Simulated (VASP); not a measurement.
PtS2:

```xyz
3
Lattice="3.5432 0.0000 0.0000 -1.7716 3.0685 0.0000 0.0000 0.0000 5.0388" Properties=species:S:1:pos:R:3 pbc="T T T"
Pt    0.0000    0.0000    0.0000
S     0.0000    2.0457    1.2597
S     1.7716    1.0228    3.7791
```

Base run:

* Program: VASP 6.6.1
* Functional: PBEsol
* Potentials or basis: VASP PAW PBE potentials, release 64 (Pt, S)
* Cutoff: 500 eV
* k mesh: 6 × 6 × 4
* Occupations: gaussian, width 0.05 eV
* Spin: collinear spin
* Starting moments: [4.0, 0.0, 0.0] μB
* Fixed moment: 4 μB

Its results: pressure 16.3 GPa; net moment 4.00 μB per cell; largest force 1.456 eV/Å.

Q: The run is repeated on the same cell with these changes: fixed moment from 4 μB to none. What comes out?

A: Pressure -3.1 GPa; net moment 0.00 μB per cell; largest force 0.600 eV/Å.

Caveats: the PAW data sets were made with another functional, which shifts forces and pressure a little; the cell stands under pressure (at least some runs); the total moment is fixed, so each spin has its own Fermi level and the state may be an excited one (at least some runs); the cell stands under tension (at least some runs).

Run times: of two timed runs behind this (PBEsol single point; inputs of 3 atoms), the shorter took 39 s of wall time and the longer 47 s, on one MPI rank of Intel Xeon 8481C. Launch command: `mpirun -np 1 vasp_std > vasp.out`. The hosts were shared, so the times are rough.
